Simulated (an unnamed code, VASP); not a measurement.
# One calculation of PC2, two programs

File INCAR:

```
  PREC = Accurate
  ENCUT = 600
  EDIFF = 1E-6
  ISMEAR = 0
  SIGMA = 0.1
  LREAL = F
  LASPH = T
  NELM = 60
  ALGO = Normal
  ISIF = 3
  LWAVE = F
  LCHARG = F
  GGA = PE
  IBRION = 2
  NSW = 90
  EDIFFG = -0.04
```

Contents of KPOINTS:

```
Automatic mesh
0
Gamma
  6 6 2
```

POSCAR

```
PC2
1.0
    3.2469088100      0.0000000000      0.0000000000
   -1.6234544000      2.8119055100      0.0000000000
    0.0000000000      0.0000000000     11.6250734400
P C
2 4
Direct
    0.0000000000      0.0000000000      0.0000000000
    0.0000000000      0.0000000000      0.5000000000
    0.3333333300      0.6666666700      0.9068564800
    0.3333333300      0.6666666700      0.5931435200
    0.6666666700      0.3333333300      0.0931435200
    0.6666666700      0.3333333300      0.4068564800
```

Input for the unnamed code:

```yaml
crystal:
  lattice:
    - [3.24690881, 0.0, 0.0]
    - [-1.6234544, 2.81190551, 0.0]
    - [0.0, 0.0, 11.62507344]
  atoms:
    - { symbol: P, position: [0.0, 0.0, 0.0] }
    - { symbol: P, position: [0.0, 0.0, 0.5] }
    - { symbol: C, position: [0.33333333, 0.66666667, 0.90685648] }
    - { symbol: C, position: [0.33333333, 0.66666667, 0.59314352] }
    - { symbol: C, position: [0.66666667, 0.33333333, 0.09314352] }
    - { symbol: C, position: [0.66666667, 0.33333333, 0.40685648] }
basis:
  ecutwfc: 420
kpoints:
  mp_grid: { grid: [6, 6, 2] }
hamiltonian:
  xc: pbe
scf:
  occupations: { method: gaussian, width: 0.1 }
  lower_state_search: "off"
output:
  forces: true
  stress: true
  eigenvalues: true
relax:
  adjacent_minimum: "off"
  f_tol: 0.04
  max_steps: 70
  cell: { stress_tol: 0.4 }
```

Change from the starting cell: species swapped into the MnO2 type (P6_3/mmc, No. 194).

Alike in both runs: task relaxation of cell and atoms; functional PBE; k mesh 6 × 6 × 2; occupations gaussian, width 0.1 eV; no spin polarisation.

|  | VASP | unnamed code |
| --- | --- | --- |
| version | VASP 6.6.1 | unnamed code |
| potentials or method | VASP PAW PBE potentials, release 64 (P, C), cutoff 600 eV | scalar-relativistic, plane waves, PAW |
| valence electrons in the cell | 26 | 26 |

The unnamed code gave:

- gap on the k mesh at the Fermi level, each at its own relaxed structure (eV): none
- relaxed volume (Å³/atom): 8.23
- relaxed cell length with the largest relative difference (Å): 2.847

Task: Estimate VASP's values.

Result: gap on the k mesh at the Fermi level, each at its own relaxed structure (eV): none; relaxed volume (Å³/atom): 8.20; relaxed cell length with the largest relative difference (Å): 2.841.

A gap of «none» marks a metal or a gap that the smearing closes.

The k mesh is coarse, so the values compare programs but aren't converged. Noted on VASP's run: the volume moved by over 15 %.

Run times:

- unnamed code: 34 s of wall time on 1 thread of an Arm Neoverse V2, started by `dft run input.yaml --threads 1 --pin off --max-ram 2560MiB --backend cpu --events-out ev --progress --plain --runs-dir out`.

Each time is that of a single run on a shared host, so it is rough. The unnamed code's time covers its whole relaxation, of 17 steps. The unnamed code was a development build.
